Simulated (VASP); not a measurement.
# SnS2 in VASP: notebook, part 3 of 4

VASP 6.6.1. Earlier steps stand in the parts before.

## Step 5: Single point, PBE+D3(BJ)

This run uses another cell than the first one, of 123.75 Å³/atom, 1.042 times its volume.

The input, INCAR:

```
PREC = Accurate
ENCUT = 400
EDIFF = 1E-6
ISMEAR = 0
SIGMA = 0.02
LREAL = False
LASPH = True
NELM = 120
ALGO = Normal
ISIF = 2
LWAVE = False
LCHARG = False
LDIPOL = True
IDIPOL = 3
DIPOL = 0.5 0.5 0.500
GGA = PE
IVDW = 12
NBANDS = 20
GGA_COMPAT = False
NELMDL = -8
```

The input, KPOINTS:

```
Automatic mesh
0
Gamma
  9 9 1
```

The input, POSCAR:

```
SnS2
1.0
    3.6650000000      0.0000000000      0.0000000000
   -1.8325000000      3.1739831049      0.0000000000
    0.0000000000      0.0000000000     31.9155374534
S Sn
2 1
Direct
    0.0000000000      0.0000000000      0.4571355553
    0.6666666667      0.3333333333      0.5428931586
    0.3333333333      0.6666666667      0.5000146772
```

Potentials or basis: VASP PAW PBE potentials, release 64 (S, Sn_d).

Run with:

```sh
$ cat potpaw_PBE.64/S/POTCAR potpaw_PBE.64/Sn_d/POTCAR > POTCAR
$ mpirun -np 1 vasp_std > vasp.out
```

OUTCAR:

```text
PREC = Accurate
   ENCUT = 400
   EDIFF = 1E-6
   ISMEAR = 0
   LREAL = False
   LASPH = True
   NELM = 120
   ISIF = 2
   GGA = PE
   IVDW = 12
   NELMDL = -8
 IVDW          = 12

 ion  position               nearest neighbor table
   1  0.000  0.000  0.457-   3 2.52   3 2.52   3 2.52
   2  0.667  0.333  0.543-   3 2.52   3 2.52   3 2.52
   3  0.333  0.667  0.500-   2 2.52   2 2.52   2 2.52   1 2.52   1 2.52   1 2.52

  LATTYP: Found a hexagonal cell.
 ALAT       =     3.6650000000
 C/A-ratio  =     8.7081957581

  Lattice vectors:

 A1 = (   3.6650000000,   0.0000000000,   0.0000000000)
 A2 = (  -1.8325000000,   3.1739831049,   0.0000000000)
 A3 = (   0.0000000000,   0.0000000000,  31.9155374534)

Analysis of symmetry for initial positions (statically):
=====================================================================
 Subroutine PRICEL returns:
 Original cell was already a primitive cell.

 Routine SETGRP: Setting up the symmetry group for a
 hexagonal supercell.

 Subroutine GETGRP returns: Found 12 space group operations
 (whereof  6 operations were pure point group operations)
 out of a pool of 24 trial point group operations.

The static configuration has the point symmetry C_3v.
 The point group associated with its full space group is D_3d.

Analysis of symmetry for dynamics (positions and initial velocities):
=====================================================================
 Subroutine PRICEL returns:
 Original cell was already a primitive cell.

 Routine SETGRP: Setting up the symmetry group for a
 hexagonal supercell.

 Subroutine GETGRP returns: Found 12 space group operations
 (whereof  6 operations were pure point group operations)
 out of a pool of 24 trial point group operations.

The dynamic configuration has the point symmetry C_3v.
 The point group associated with its full space group is D_3d.

 Subroutine INISYM returns: Found 12 space group operations
 (whereof  6 operations are pure point group operations),
 and found     1 'primitive' translations

----------------------------------------------------------------------------------------

                                     Primitive cell

  volume of cell :     371.2622

  direct lattice vectors                    reciprocal lattice vectors
     3.665000000  0.000000000  0.000000000     0.272851296  0.157530769  0.000000000
    -1.832500000  3.173983105  0.000000000     0.000000000  0.315061538  0.000000000
     0.000000000  0.000000000 31.915537453     0.000000000  0.000000000  0.031332701

  length of vectors
     3.665000000  3.665000000 31.915537453     0.315061538  0.315061538  0.031332701

  position of ions in fractional coordinates (direct lattice)
     0.000000000  0.000000000  0.457135555
     0.666666667  0.333333333  0.542893159
     0.333333333  0.666666667  0.500014677

  ion indices of the primitive-cell ions
   primitive index   ion index
                 1           1
                 2           2
                 3           3

----------------------------------------------------------------------------------------

 KPOINTS: Automatic mesh

[... 30 lines left out ...]
  0.222222  0.111111  0.000000     12.000000
  0.333333  0.111111  0.000000     12.000000
  0.444444  0.111111  0.000000      6.000000
  0.222222  0.222222  0.000000      6.000000
  0.333333  0.222222  0.000000     12.000000
  0.333333  0.333333  0.000000      2.000000
   k-points           NKPTS =     12   k-points in BZ     NKDIM =     12   number of bands    NBANDS=     20
   number of dos      NEDOS =    301   number of ions     NIONS =      3
   total plane-waves  NPLWV = 120960
   dimension x,y,z NGX =    24 NGY =   24 NGZ =  210
   dimension x,y,z NGXF=    48 NGYF=   48 NGZF=  420
   ions per type =               2   1
   NGX,Y,Z   is equivalent  to a cutoff of  10.89, 10.89, 10.94 a.u.
   NGXF,Y,Z  is equivalent  to a cutoff of  21.77, 21.77, 21.88 a.u.
 SYSTEM =  unknown system
   PREC   = accura    normal or accurate (medium, high low for compatibility)
   ISTART =      0    job   : 0-new  1-cont  2-samecut
   ICHARG =      2    charge: 1-file 2-atom 10-const
   ISPIN  =      1    spin polarized calculation?
   LNONCOLLINEAR =      F non collinear calculations
   LSORBIT =      F    spin-orbit coupling
   LASPH  =      T    aspherical Exc in radial PAW
   ENCUT  =  400.0 eV  29.40 Ry    5.42 a.u.   5.98  5.98 52.05*2*pi/ulx,y,z
   NELM   =    120;   NELMIN=  2; NELMDL= -8     # of ELM steps
   EDIFF  = 0.1E-05   stopping-criterion for ELM
   LREAL  =      F    real-space projection
   EDIFFG = 0.1E-04   stopping-criterion for IOM
   NSW    =      0    number of steps for IOM
   IBRION =     -1    ionic relax: 0-MD 1-quasi-New 2-CG
   NFREE  =      0    steps in history (QN), initial steepest desc. (CG)
   ISIF   =      2    stress and relaxation
   ISYM   =      2    0-nonsym 1-usesym 2-fastsym
   POTIM  = 0.5000    time-step for ionic-motion
   TEBEG  =    0.0;   TEEND  =   0.0 temperature during run
   PSTRESS=    0.0 pullay stress
   NELECT =      26.0000    total number of electrons
   NUPDOWN=      -1.0000    fix difference up-down
   EMIN   =  10.00;   EMAX   =-10.00  energy-range for DOS
   EFERMI =   0.00;   METHOD = LEGACY
   ISMEAR =     0;   SIGMA  =   0.02  broadening in eV -4-tet -1-fermi 0-gaus
   EFERMI_NEDOS =   21; number of points for ismear=-14 and -15
   IALGO  =     38    algorithm
   IMIX   =      4    mixing-type and parameters
     AMIX     =   0.40;   BMIX     =  1.00
     AMIX_MAG =   1.60;   BMIX_MAG =  1.00
  volume/ion in A,a.u.               =     123.75       835.13
  Fermi-wavevector in a.u.,A,eV,Ry     =   0.674796  1.275179  6.195404  0.455349
  Thomas-Fermi vector in A             =   1.751621
   LORBIT       =      0    0 simple, 1 ext, 2 COOP (PROOUT), +10 PAW based schemes
   GGA     = PE    functional components
   LHFCALC =     F    Hartree Fock is set to
   AEXX    =    0.0000 exact exchange contribution
   IVDW    =    12    specifies the selected vdW correction
   LEPSILON=     F    determine dielectric tensor
   LRPA    =     F    only Hartree local field effects (RPA)
 non-spin polarized calculation
 Gauss-broadening in eV      SIGMA  =   0.02
  energy-cutoff  :      400.00
  volume of cell :      371.26
 maximum number of plane-waves:      6816
 NGX is ok and might be reduce to    24
   NGX = 11   NGY = 11   NGZ =105

 dipolmoment           0.000000      0.000000     -0.000000 electrons x Angstroem

 number of electron      26.0000012 magnetization

 dipolmoment           0.000000      0.000000      0.000137 electrons x Angstroem

 Free energy of the ion-electron system (eV)
  ---------------------------------------------------
  ext. energy  EPLUGINS =         0.00000000
  ---------------------------------------------------
  free energy    TOTEN  =       -13.04080430 eV

  energy without entropy =      -13.04080430  energy(sigma->0) =      -13.04080430

 E-fermi :  -4.7073     XC(G=0):  -2.0703

 val. band max:       -4.8711945878   @ k =   0.2222   0.2222   0.0000
 cond. band min:      -2.8867787475   @ k =   0.4444   0.0000   0.0000
 fundamental gap:      1.9844158403
 Fermi energy:        -4.7072950381

 k-point     1 :       0.0000    0.0000    0.0000
  band No.  band energies     occupation
      1     -25.5286      2.00000
      2     -25.5286      2.00000
      3     -25.4869      2.00000
      4     -25.4486      2.00000
      5     -25.4486      2.00000
      6     -18.5752      2.00000
[... 265 lines left out ...]
     19       4.2744      0.00000
     20       4.2750      0.00000

------------------------ aborting loop because EDIFF is reached ----------------------------------------

 vacuum level on the upper side and lower side of the slab       (xc-potential included)        -0.087        -0.089

 Edisp (eV)   -0.71240

 E8    (eV) :    -0.3126

  FORCE on cell =-STRESS in cart. coord.  units (eV):
  Direction    XX          YY          ZZ          XY          YZ          ZX
  --------------------------------------------------------------------------------------
  -------------------------------------------------------------------------------------
  Total       1.92496     1.92496     3.59341     0.00000     0.00000     0.00000
  in kB       8.30714     8.30714    15.50734     0.00000     0.00000     0.00000
  external pressure =       10.71 kB  Pullay stress =        0.00 kB

 VOLUME and BASIS-vectors are now :
 -----------------------------------------------------------------------------
  energy-cutoff  :      400.00
  volume of cell :      371.26
      direct lattice vectors                 reciprocal lattice vectors
     3.665000000  0.000000000  0.000000000     0.272851296  0.157530769  0.000000000
    -1.832500000  3.173983105  0.000000000     0.000000000  0.315061538  0.000000000
     0.000000000  0.000000000 31.915537453     0.000000000  0.000000000  0.031332701

 POSITION                                       TOTAL-FORCE (eV/Angst)
 -----------------------------------------------------------------------------------
      0.00000      0.00000     14.58973         0.000000      0.000000     -1.323769
      1.83250      1.05799     17.32673        -0.000000     -0.000000      1.323769
     -0.00000      2.11599     15.95824         0.000000      0.000000      0.000000
 -----------------------------------------------------------------------------------
    total drift:                               -0.000000      0.000000      0.020287

  FREE ENERGIE OF THE ION-ELECTRON SYSTEM (eV)
  ---------------------------------------------------
  free  energy   TOTEN  =       -13.7532084704 eV

  energy  without entropy=      -13.7532084704  energy(sigma->0) =      -13.75320847

 vacuum level on the upper side and lower side of the slab         2.057         2.055
```

OSZICAR:

```text
N       E                     dE             d eps       ncg     rms          rms(c)
DAV:   1     0.175124256389E+03    0.17512E+03   -0.95200E+03   576   0.806E+02
DAV:   2     0.841094405790E+01   -0.16671E+03   -0.16146E+03   628   0.207E+02
DAV:   3    -0.129995782976E+02   -0.21411E+02   -0.21343E+02   616   0.861E+01
[... 15 lines left out ...]
DAV:  19    -0.130407879951E+02   -0.48537E-04   -0.41001E-06   468   0.701E-03    0.679E-03
DAV:  20    -0.130407956884E+02   -0.76933E-05   -0.34078E-07   564   0.324E-03    0.299E-03
DAV:  21    -0.130408008362E+02   -0.51478E-05   -0.10708E-07   520   0.174E-03    0.959E-04
DAV:  22    -0.130408034428E+02   -0.26066E-05   -0.23559E-08   504   0.130E-03    0.609E-04
DAV:  23    -0.130408042974E+02   -0.85461E-06   -0.63211E-09   488   0.584E-04
   1 F= -.13753208E+02 E0= -.13753208E+02  d E =-.588204E-32
```

stdout:

```text
POSCAR found type information on POSCAR S Sn
 POSCAR found :  2 types and       3 ions
 scaLAPACK will be used
 LDA part: xc-table for (Slater+PW92), standard interpolation
 POSCAR, INCAR and KPOINTS ok, starting setup
 FFT: planning ... GRIDC
 FFT: planning ... GRID_SOFT
 FFT: planning ... GRID
 WAVECAR not read
 entering main loop
```

Wall time 36 s (1 thread of Intel Xeon 6975P-C (Granite Rapids), shared host); peak memory 0.36 GiB.

Results:

```
Free energy                : -13.7532 eV
Largest force              : 1.324 eV/Å
Band gap on the k mesh     : 1.98 eV, indirect (least direct gap 2.14 eV)
Dispersion energy per atom : -0.237 eV
```

Forces on the atoms (eV/Å):
```
S    0.000  0.000 -1.324
S    0.000  0.000  1.324
Sn   0.000  0.000  0.000
```

Caveat: spin-orbit coupling is left out, which moves the levels of the heavy elements.

## Step 6: Single point, PBE+D3(BJ)

This run uses another cell than the first one, of 123.75 Å³/atom, 1.042 times its volume.

The input, INCAR:

```
SYSTEM = SnS2
PREC = Accurate ; ENCUT = 400
EDIFF = 1E-6 ; ISMEAR = 0
SIGMA = 0.02 ; LREAL = .FALSE.
LASPH = .TRUE. ; NELM = 120
ALGO = Normal ; ISIF = 2
LWAVE = .FALSE. ; LCHARG = .FALSE.
LDIPOL = .TRUE. ; IDIPOL = 3
DIPOL = 0.5 0.5 0.500 ; GGA = PE
IVDW = 12 ; NBANDS = 20
GGA_COMPAT = .FALSE. ; NELMDL = -8
```

The input, KPOINTS:

```
regular mesh
0
G
  9 9 1
  0 0 0
```

The input, POSCAR:

```
SnS2
1.0
    3.6650000000      0.0000000000      0.0000000000
   -1.8325000000      3.1739831049      0.0000000000
    0.0000000000      0.0000000000     31.9155374534
S Sn
2 1
Direct
    0.0000000000      0.0000000000      0.4547229373
    0.6666666667      0.3333333333      0.5453057766
    0.3333333333      0.6666666667      0.5000146952
```

Potentials or basis: VASP PAW PBE potentials, release 64 (S, Sn_d).

Run with:

```sh
$ cat potpaw_PBE.64/S/POTCAR potpaw_PBE.64/Sn_d/POTCAR > POTCAR
$ mpirun -np 1 vasp_std > vasp.out
```

OUTCAR:

```text
SYSTEM = SnS2
   PREC = Accurate
   ENCUT = 400
   EDIFF = 1E-6
   ISMEAR = 0
   LREAL = .FALSE.
   LASPH = .TRUE.
   NELM = 120
   ISIF = 2
   GGA = PE
   IVDW = 12
   NELMDL = -8
 IVDW          = 12

 ion  position               nearest neighbor table
   1  0.000  0.000  0.455-   3 2.56   3 2.56   3 2.56
   2  0.667  0.333  0.545-   3 2.56   3 2.56   3 2.56
   3  0.333  0.667  0.500-   2 2.56   2 2.56   2 2.56   1 2.56   1 2.56   1 2.56

  LATTYP: Found a hexagonal cell.
 ALAT       =     3.6650000000
 C/A-ratio  =     8.7081957581

  Lattice vectors:

 A1 = (   3.6650000000,   0.0000000000,   0.0000000000)
 A2 = (  -1.8325000000,   3.1739831049,   0.0000000000)
 A3 = (   0.0000000000,   0.0000000000,  31.9155374534)

Analysis of symmetry for initial positions (statically):
=====================================================================
 Subroutine PRICEL returns:
 Original cell was already a primitive cell.

 Routine SETGRP: Setting up the symmetry group for a
 hexagonal supercell.

 Subroutine GETGRP returns: Found 12 space group operations
[... 162 lines left out ...]

 val. band max:       -4.7645631441   @ k =   0.1111   0.0000   0.0000
 cond. band min:      -2.9982668251   @ k =   0.4444   0.0000   0.0000
 fundamental gap:      1.7662963190
 Fermi energy:        -4.6710177970

 k-point     1 :       0.0000    0.0000    0.0000
  band No.  band energies     occupation
      1     -25.4791      2.00000
      2     -25.4791      2.00000
      3     -25.4387      2.00000
      4     -25.4104      2.00000
      5     -25.4104      2.00000
      6     -18.2502      2.00000
[... 265 lines left out ...]
     19       4.4702      0.00000
     20       4.4710      0.00000

------------------------ aborting loop because EDIFF is reached ----------------------------------------

 vacuum level on the upper side and lower side of the slab       (xc-potential included)        -0.009        -0.011

 Edisp (eV)   -0.70133

 E8    (eV) :    -0.3077

  FORCE on cell =-STRESS in cart. coord.  units (eV):
  Direction    XX          YY          ZZ          XY          YZ          ZX
  --------------------------------------------------------------------------------------
  -------------------------------------------------------------------------------------
  Total       0.50012     0.50012     1.18640    -0.00000     0.00000     0.00000
  in kB       2.15826     2.15826     5.11988    -0.00000     0.00000     0.00000
  external pressure =        3.15 kB  Pullay stress =        0.00 kB

 VOLUME and BASIS-vectors are now :
 -----------------------------------------------------------------------------
  energy-cutoff  :      400.00
  volume of cell :      371.26
      direct lattice vectors                 reciprocal lattice vectors
     3.665000000  0.000000000  0.000000000     0.272851296  0.157530769  0.000000000
    -1.832500000  3.173983105  0.000000000     0.000000000  0.315061538  0.000000000
     0.000000000  0.000000000 31.915537453     0.000000000  0.000000000  0.031332701

 POSITION                                       TOTAL-FORCE (eV/Angst)
 -----------------------------------------------------------------------------------
      0.00000      0.00000     14.51273        -0.000000      0.000000     -0.420375
      1.83250      1.05799     17.40373         0.000000      0.000000      0.420375
     -0.00000      2.11599     15.95824         0.000000      0.000000      0.000000
 -----------------------------------------------------------------------------------
    total drift:                               -0.000000      0.000000      0.020992

  FREE ENERGIE OF THE ION-ELECTRON SYSTEM (eV)
  ---------------------------------------------------
  free  energy   TOTEN  =       -13.8866719947 eV

  energy  without entropy=      -13.8866719947  energy(sigma->0) =      -13.88667199

 vacuum level on the upper side and lower side of the slab         2.056         2.054
```

stdout:

```text
POSCAR found type information on POSCAR S Sn
 POSCAR found :  2 types and       3 ions
 scaLAPACK will be used
 LDA part: xc-table for (Slater+PW92), standard interpolation
 POSCAR, INCAR and KPOINTS ok, starting setup
 FFT: planning ... GRIDC
 FFT: planning ... GRID_SOFT
 FFT: planning ... GRID
 WAVECAR not read
 entering main loop
```

It took 41 s on 1 thread of Intel Xeon 6975P-C (Granite Rapids), shared host; peak memory 0.35 GiB.

What came out:

```
Free energy                : -13.8867 eV
Largest force              : 0.420 eV/Å
Band gap on the k mesh     : 1.77 eV, indirect (least direct gap 1.97 eV)
Dispersion energy per atom : -0.234 eV
```

Forces on the atoms (eV/Å):
```
S    0.000  0.000 -0.420
S    0.000  0.000  0.420
Sn   0.000  0.000  0.000
```

Caveat: spin-orbit coupling is left out, which moves the levels of the heavy elements.

[end of part 3 of 4]
